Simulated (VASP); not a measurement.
# Sn2I7 (a cell with a defect) in VASP: single point with PBE

Aim: the single point of Sn2I7 (a cell with a defect) with PBE.

All numbers are computed with VASP 6.6.1; they aren't measurements. Logs are shortened: lines on timing, memory, paths and dates and some standing lists are left out, and cuts for length are marked.

## (1) The cell of the first run

The cell holds a defect, 9 atoms: a = 6.063 Å, b = 6.063 Å, c = 12.126 Å, α = 90.00°, β = 90.00°, γ = 90.00°.

## (2) Single point, PBE

INCAR reads:

```
SYSTEM = Sn2I7
ALGO     = Normal         ! electronic algorithm
EDIFF    = 1E-6           ! SCF threshold, eV
ENCUT    = 400            ! plane-wave cutoff, eV
GGA      = PE             ! functional
GGA_COMPAT= .False.      
ISIF     = 2              ! what is computed and relaxed
ISMEAR   = 0              ! smearing method
LASPH    = .True.         ! aspherical terms in the spheres
LCHARG   = .False.        ! write CHGCAR
LREAL    = .False.        ! projectors in reciprocal space
LWAVE    = .False.        ! write WAVECAR
NBANDS   = 48             ! bands
NELM     = 120            ! most SCF steps
PREC     = Accurate       ! precision mode
SIGMA    = 0.1            ! smearing width, eV
```

KPOINTS reads:

```
k-points
0
Gamma
  2 2 1
  0 0 0
```

POSCAR reads:

```
Sn2I7
1.0
    6.0629160000      0.0000000000      0.0000000000
    0.0000000000      6.0629160000      0.0000000000
    0.0000000000      0.0000000000     12.1258320000
Sn I
2 7
Direct
   -0.0218559848      0.0603961856      0.0307910418
    0.0191539847     -0.0119160483      0.5035059862
    0.6517845538      0.7769165860      0.1206073942
    0.2701802235      0.7569710680      0.3602527233
    0.7736198225      0.2582862768      0.3742877190
    0.2800484123      0.2237164427      0.6414739211
    0.7745843749      0.7088212998      0.6267991343
    0.2582343216      0.4371005635      1.0639006049
    0.7307807002      0.1792162385      0.8518701232
```

Potentials or basis: VASP PAW PBE potentials, release 64 (Sn_d, I).

Command:

```bash
cat potpaw_PBE.64/Sn_d/POTCAR potpaw_PBE.64/I/POTCAR > POTCAR
mpirun -np 1 vasp_std > vasp.out
```

OUTCAR:

```text
SYSTEM = Sn2I7
   EDIFF = 1E-6
   ENCUT = 400
   GGA = PE
   ISIF = 2
   ISMEAR = 0
   LASPH = .True.
   LREAL = .False.
   NELM = 120
   PREC = Accurate

 ion  position               nearest neighbor table
   1  0.978  0.060  0.031-   9 2.73   3 2.84   8 2.87
   2  0.019  0.988  0.504-   4 2.70   7 2.70   6 2.71   5 2.71
   3  0.652  0.777  0.121-   1 2.84   8 3.23
   4  0.270  0.757  0.360-   2 2.70
   5  0.774  0.258  0.374-   2 2.71
   6  0.280  0.224  0.641-   2 2.71
   7  0.775  0.709  0.627-   2 2.70
   8  0.258  0.437  0.064-   1 2.87   3 3.23
   9  0.731  0.179  0.852-   1 2.73

  LATTYP: Found a simple tetragonal cell.
 ALAT       =     6.0629160000
 C/A-ratio  =     2.0000000000

  Lattice vectors:

 A1 = (   6.0629160000,   0.0000000000,   0.0000000000)
 A2 = (   0.0000000000,   6.0629160000,   0.0000000000)
 A3 = (   0.0000000000,   0.0000000000,  12.1258320000)

Analysis of symmetry for initial positions (statically):
=====================================================================
 Subroutine PRICEL returns:
 Original cell was already a primitive cell.

 Routine SETGRP: Setting up the symmetry group for a
 simple tetragonal supercell.

 Subroutine GETGRP returns: Found  1 space group operations
 (whereof  1 operations were pure point group operations)
 out of a pool of 16 trial point group operations.

The static configuration has the point symmetry C_1 .

Analysis of symmetry for dynamics (positions and initial velocities):
=====================================================================
 Subroutine PRICEL returns:
 Original cell was already a primitive cell.

 Routine SETGRP: Setting up the symmetry group for a
 simple tetragonal supercell.

 Subroutine GETGRP returns: Found  1 space group operations
 (whereof  1 operations were pure point group operations)
 out of a pool of 16 trial point group operations.

The dynamic configuration has the point symmetry C_1 .

 Subroutine INISYM returns: Found  1 space group operations
 (whereof  1 operations are pure point group operations),
[... 88 lines left out ...]
   NELM   =    120;   NELMIN=  2; NELMDL= -5     # of ELM steps
   EDIFF  = 0.1E-05   stopping-criterion for ELM
   LREAL  =      F    real-space projection
   EDIFFG = 0.1E-04   stopping-criterion for IOM
   NSW    =      0    number of steps for IOM
   IBRION =     -1    ionic relax: 0-MD 1-quasi-New 2-CG
   NFREE  =      0    steps in history (QN), initial steepest desc. (CG)
   ISIF   =      2    stress and relaxation
   ISYM   =      2    0-nonsym 1-usesym 2-fastsym
   POTIM  = 0.5000    time-step for ionic-motion
   TEBEG  =    0.0;   TEEND  =   0.0 temperature during run
   PSTRESS=    0.0 pullay stress
   NELECT =      77.0000    total number of electrons
   NUPDOWN=      -1.0000    fix difference up-down
   EMIN   =  10.00;   EMAX   =-10.00  energy-range for DOS
   EFERMI =   0.00;   METHOD = LEGACY
   ISMEAR =     0;   SIGMA  =   0.10  broadening in eV -4-tet -1-fermi 0-gaus
   EFERMI_NEDOS =   21; number of points for ismear=-14 and -15
   IALGO  =     38    algorithm
   IMIX   =      4    mixing-type and parameters
     AMIX     =   0.40;   BMIX     =  1.00
     AMIX_MAG =   1.60;   BMIX_MAG =  1.00
  volume/ion in A,a.u.               =      49.53       334.22
  Fermi-wavevector in a.u.,A,eV,Ry     =   0.911759  1.722975 11.310591  0.831305
  Thomas-Fermi vector in A             =   2.036076
   LORBIT       =      0    0 simple, 1 ext, 2 COOP (PROOUT), +10 PAW based schemes
   GGA     = PE    functional components
   LHFCALC =     F    Hartree Fock is set to
   AEXX    =    0.0000 exact exchange contribution
   IVDW    =     0    specifies the selected vdW correction
   LEPSILON=     F    determine dielectric tensor
   LRPA    =     F    only Hartree local field effects (RPA)
 non-spin polarized calculation
 Gauss-broadening in eV      SIGMA  =   0.10
  energy-cutoff  :      400.00
  volume of cell :      445.73
 maximum number of plane-waves:      8144
 NGX is ok and might be reduce to    40
   NGX = 19   NGY = 19   NGZ = 39

 number of electron      76.9999996 magnetization

 Free energy of the ion-electron system (eV)
  ---------------------------------------------------
  ext. energy  EPLUGINS =         0.00000000
  ---------------------------------------------------
  free energy    TOTEN  =       -20.68213076 eV

  energy without entropy =      -20.68213062  energy(sigma->0) =      -20.68213069

 E-fermi :   1.5422     XC(G=0):  -7.2086

 val. band max:        1.1923431870   @ k =   0.5000   0.5000   0.0000
 cond. band min:       1.8920336704   @ k =   0.5000   0.0000   0.0000
 fundamental gap:      0.6996904834
 Fermi energy:         1.5421859091

 k-point     1 :       0.0000    0.0000    0.0000
  band No.  band energies     occupation
      1     -20.3442      2.00000
      2     -20.3375      2.00000
      3     -20.3369      2.00000
      4     -20.2853      2.00000
      5     -20.2776      2.00000
      6     -20.1707      2.00000
[... 193 lines left out ...]
     47       7.1695      0.00000
     48       7.6498      0.00000

------------------------ aborting loop because EDIFF is reached ----------------------------------------

  FORCE on cell =-STRESS in cart. coord.  units (eV):
  Direction    XX          YY          ZZ          XY          YZ          ZX
  --------------------------------------------------------------------------------------
  -------------------------------------------------------------------------------------
  Total        3.0892443      2.3992729      2.7038260      0.0859336      0.9217373     -0.7701087
  in kB       11.1042232      8.6241357      9.7188453      0.3088864      3.3131653     -2.7681395
  external PRESSURE =       9.8157348 kB  Pullay stress =       0.0000000 kB

 VOLUME and BASIS-vectors are now :
 -----------------------------------------------------------------------------
  energy-cutoff  :      400.00
  volume of cell :      445.73
      direct lattice vectors                 reciprocal lattice vectors
     6.062916000  0.000000000  0.000000000     0.164937136  0.000000000  0.000000000
     0.000000000  6.062916000  0.000000000     0.000000000  0.164937136  0.000000000
     0.000000000  0.000000000 12.125832000     0.000000000  0.000000000  0.082468568

 POSITION                                       TOTAL-FORCE (eV/Angst)
 -----------------------------------------------------------------------------------
      5.93041      0.36618      0.37337        -0.045523      0.115678      0.069161
      0.11613      5.99067      6.10543        -0.010461     -0.003180     -0.013929
      3.95171      4.71038      1.46247        -0.062823     -0.105441     -0.119628
      1.63808      4.58945      4.36836        -0.009669      0.009400     -0.016346
      4.69039      1.56597      4.53855        -0.013164     -0.023329     -0.044155
      1.69791      1.35637      7.77840         0.003406     -0.000682     -0.024669
      4.69624      4.29752      7.60046        -0.011738      0.006268     -0.001891
      1.56565      2.65010      0.77485         0.094957     -0.093215      0.167362
      4.43066      1.08657     10.32963         0.055014      0.094502     -0.015904
 -----------------------------------------------------------------------------------
    total drift:                               -0.001241      0.001635      0.001144

  FREE ENERGIE OF THE ION-ELECTRON SYSTEM (eV)
  ---------------------------------------------------
  free  energy   TOTEN  =       -20.6821307561 eV

  energy  without entropy=      -20.6821306197  energy(sigma->0) =      -20.68213069
```

OSZICAR:

```text
N       E                     dE             d eps       ncg     rms          rms(c)
DAV:   1     0.568883568862E+03    0.56888E+03   -0.26115E+04   400   0.120E+03
DAV:   2     0.473789339777E+02   -0.52150E+03   -0.50571E+03   456   0.275E+02
DAV:   3    -0.186226076644E+02   -0.66002E+02   -0.65205E+02   472   0.119E+02
DAV:   4    -0.213772663102E+02   -0.27547E+01   -0.27478E+01   480   0.287E+01
DAV:   5    -0.214906628871E+02   -0.11340E+00   -0.11339E+00   536   0.543E+00    0.104E+01
DAV:   6    -0.207894433034E+02    0.70122E+00   -0.77029E-01   552   0.641E+00    0.701E+00
DAV:   7    -0.206985666480E+02    0.90877E-01   -0.90573E-01   496   0.413E+00    0.896E-01
DAV:   8    -0.206788885933E+02    0.19678E-01   -0.14204E-01   432   0.240E+00    0.862E-01
DAV:   9    -0.206807188102E+02   -0.18302E-02   -0.14257E-02   480   0.440E-01    0.489E-01
DAV:  10    -0.206815834004E+02   -0.86459E-03   -0.12422E-03   456   0.169E-01    0.242E-01
DAV:  11    -0.206820520592E+02   -0.46866E-03   -0.85811E-04   432   0.142E-01    0.921E-02
DAV:  12    -0.206820980769E+02   -0.46018E-04   -0.19299E-04   544   0.518E-02    0.434E-02
DAV:  13    -0.206821222387E+02   -0.24162E-04   -0.40487E-05   504   0.325E-02    0.180E-02
DAV:  14    -0.206821302367E+02   -0.79980E-05   -0.17216E-05   456   0.223E-02    0.210E-02
DAV:  15    -0.206821313108E+02   -0.10741E-05   -0.81593E-06   440   0.101E-02    0.168E-02
DAV:  16    -0.206821307561E+02    0.55465E-06   -0.97255E-07   288   0.526E-03
   1 F= -.20682131E+02 E0= -.20682131E+02  d E =-.136456E-06
```

It took 93 s on 1 thread of Intel Xeon 8481C, shared host; peak memory 0.36 GiB.

What came out:

| Item | Value |
| --- | --- |
| Free energy | -20.6821 eV |
| Pressure | 1.0 GPa |
| Largest force | 0.214 eV/Å |
| Band gap on the k mesh | zero (an odd number of electrons rules out a gap without spin polarisation) |

Forces in eV/Å, atoms in the order of the input:
```
Sn  -0.046  0.116  0.069
Sn  -0.010 -0.003 -0.014
I   -0.063 -0.105 -0.120
I   -0.010  0.009 -0.016
I   -0.013 -0.023 -0.044
I    0.003 -0.001 -0.025
I   -0.012  0.006 -0.002
I    0.095 -0.093  0.167
I    0.055  0.095 -0.016
```

Levels at points of the mesh, in eV from the Fermi level:
```
           k point  band 36  band 37  band 38  band 39  band 40  band 41
(0.00, 0.00, 0.00)    -0.92    -0.81    -0.64    -0.55     0.91     1.42
(0.50, 0.00, 0.00)    -0.87    -0.73    -0.58     0.35     1.50     2.10
(0.00, 0.50, 0.00)    -0.95    -0.83    -0.59     0.59     1.51     2.18
(0.50, 0.50, 0.00)    -0.65    -0.56    -0.53    -0.35     0.95     1.77
```

Caveat: the k points lie up to 0.52 Å⁻¹ apart, too coarse for converged energies and pressures of a metal; spin-orbit coupling is left out, which moves the levels of the heavy elements; an odd number of electrons without spin polarisation forces a metal; a magnetic or distorted state may lie lower.

The gap in the log of VASP goes by the Fermi energy; the results here count the filled bands.